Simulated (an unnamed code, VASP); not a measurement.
# One calculation of YAl2Cd2, two programs

File POSCAR:

```
YAl2Cd2
1.0
    0.0000000000      4.5067520000      0.0000000000
    4.5067520000      0.0000000000      0.0000000000
    2.2533760000      2.2533760000     -5.7830700000
Al Y Cd
2 1 2
Direct
    0.7500000000      0.2500000000      0.5000000000
    0.2500000000      0.7500000000      0.5000000000
    0.0000000000      0.0000000000      0.0000000000
    0.3780000000      0.3780000000      0.2440000000
    0.6220000000      0.6220000000      0.7560000000
```

INCAR.step1

```
SYSTEM = YAl2Cd2
PREC = Accurate
ENCUT = 520
ISMEAR = 0
SIGMA = 0.0558
LREAL = .False.
LASPH = .True.
NELM = 80
NBANDS = 28
GGA = PE
ALGO = Normal
EDIFF = 1E-4
LWAVE = .True.
LCHARG = .False.
```

The input INCAR.step2:

```
SYSTEM = YAl2Cd2
PREC = Accurate
ENCUT = 520
EDIFF = 1E-7
ISMEAR = 0
SIGMA = 0.0558
LREAL = .False.
LASPH = .True.
NELM = 80
ALGO = Normal
ISIF = 2
LWAVE = .False.
LCHARG = .True.
METAGGA = R2SCAN
LMIXTAU = .True.
LELF = .True.
LVHAR = .True.
NBANDS = 28
ISTART = 1
```

KPOINTS

```
regular mesh
0
Gamma
  8 8 8
  0 0 0
```

Input for the unnamed code:

```yaml
crystal:
  lattice:
    - [0.0, 4.506752, 0.0]
    - [4.506752, 0.0, 0.0]
    - [2.253376, 2.253376, -5.78307]
  atoms:
    - { symbol: Al, position: [0.75, 0.25, 0.5] }
    - { symbol: Al, position: [0.25, 0.75, 0.5] }
    - { symbol: "Y", position: [0.0, 0.0, 0.0] }
    - { symbol: Cd, position: [0.378, 0.378, 0.244] }
    - { symbol: Cd, position: [0.622, 0.622, 0.756] }
  symmetry: { tolerance: 0.0003 }
kpoints:
  mp_grid: { grid: [8, 8, 8], shift: [0, 0, 0] }
  band_path:
    path:
      - [0.0, 0.0, 0.0]
      - [0.5, 0.5, 0.5]
      - [0.5, 0.5, 0.25]
      - [0.0, 0.5, 0.0]
      - [0.0, 0.0, 0.0]
      - [0.0, 0.0, -0.5]
      - [0.0, 0.42408625, -0.28795687]
      - [0.0, 0.57591375, 0.28795687]
      - [0.0, 0.0, 0.0]
      - [0.5, 0.5, 0.5]
      - [0.42408625, 0.57591375, 0.5]
    npoints: 6
magnetization:
  spin_polarized: false
scf:
  occupations: { method: gaussian, width: 0.0558 }
  lower_state_search: "off"
  max_iter: 200
hamiltonian:
  pseudopotentials: { kind: paw }
  xc: r2scan
basis:
  ecutwfc: 500
  fft_grid_basis: typed
output:
  forces: true
  stress: true
  eigenvalues: true
  bader: true
  populations: true
  elf: true
  write_potential: true
  volumetric_format: npy
  dos:
    e_range: [-12, 8]
    de: 0.05
    projected: { site_lists: { Al: [Al], Cd: [Cd], "Y": ["Y"] } }
checkpoint:
  read: saved_state
```

Alike in both runs: task single point; functional r2SCAN; k mesh 8 × 8 × 8; occupations gaussian, width 0.0558 eV; no spin polarisation.

|  | VASP | unnamed code |
| --- | --- | --- |
| version | VASP 6.6.1 | unnamed code |
| potentials or method | VASP PAW PBE potentials, release 64 (Al, Y_sv, Cd) | PAW plane waves |
| plane-wave cutoff (eV) | 520 | 500 |
| valence electrons in the cell | 41 | 57 |

```tsv
	VASP	unnamed code	unnamed code less VASP
pressure (GPa)	-4.5	-4.6	-0.02
traceless stress, the component that is largest in VASP (GPa)	0.46	0.37	-0.085
rms of the force components (eV/Å)	0.314	0.321	+0.0071
```

VASP's potentials were made for PBE, not for r2SCAN. Atom by atom the forces differ by 0.007 eV/Å (rms over components). VASP's potentials hold 41 valence electrons a cell and the unnamed code's 57, so a difference there can come from the potentials and not from the codes.
